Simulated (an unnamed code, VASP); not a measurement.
# NaSc in VASP and in the unnamed code

```
Na Sc
1.0
     3.81959    0.00000    0.00000
     0.00000    3.81959    0.00000
     0.00000    0.00000    3.81959
Na Sc
1 1
Direct
  0.00000 0.00000 0.00000
  0.50000 0.50000 0.50000
```

Alike in both runs: functional PBE; k mesh 14 × 14 × 14; occupations gaussian, width 0.1 eV; no spin polarisation.

The unnamed code relaxed the structure, and its values are those at the end. VASP's run is a single point on that final structure, the one shown.

|  | VASP | unnamed code |
| --- | --- | --- |
| version | VASP 6.6.1 | unnamed code |
| potentials or method | VASP PAW PBE potentials, release 64 (Na_pv, Sc_sv) | scalar-relativistic, plane waves, PAW |
| plane-wave cutoff (eV) | 520 | 420 |
| valence electrons in the cell | 18 | 20 |

```csv
,VASP,unnamed code,unnamed code less VASP
gap on the k mesh at the Fermi level (eV),none,none,-
pressure (GPa),0.0,0.0,-0.02
```

A gap of «none» marks a metal or a gap that the smearing closes. VASP's potentials hold 18 valence electrons a cell and the unnamed code's 20, so a difference there can come from the potentials and not from the codes.

Cost of the runs:

|  | VASP | unnamed code |
| --- | --- | --- |
| wall time | not given | 21 s |
| run on | 1 core | 1 thread |
| processor | Intel Xeon 8259CL | Arm Neoverse V1 |
| launch command | `mpirun -np 1 vasp_std > vasp.out` | `dft run input.yaml --threads 1 --pin off --max-ram 2560MiB --backend cpu --events-out ev --progress --plain --runs-dir out` |

Each run was timed once on a shared host, so it is rough. The unnamed code's time covers its whole relaxation, of 4 steps. The unnamed code was a development build.
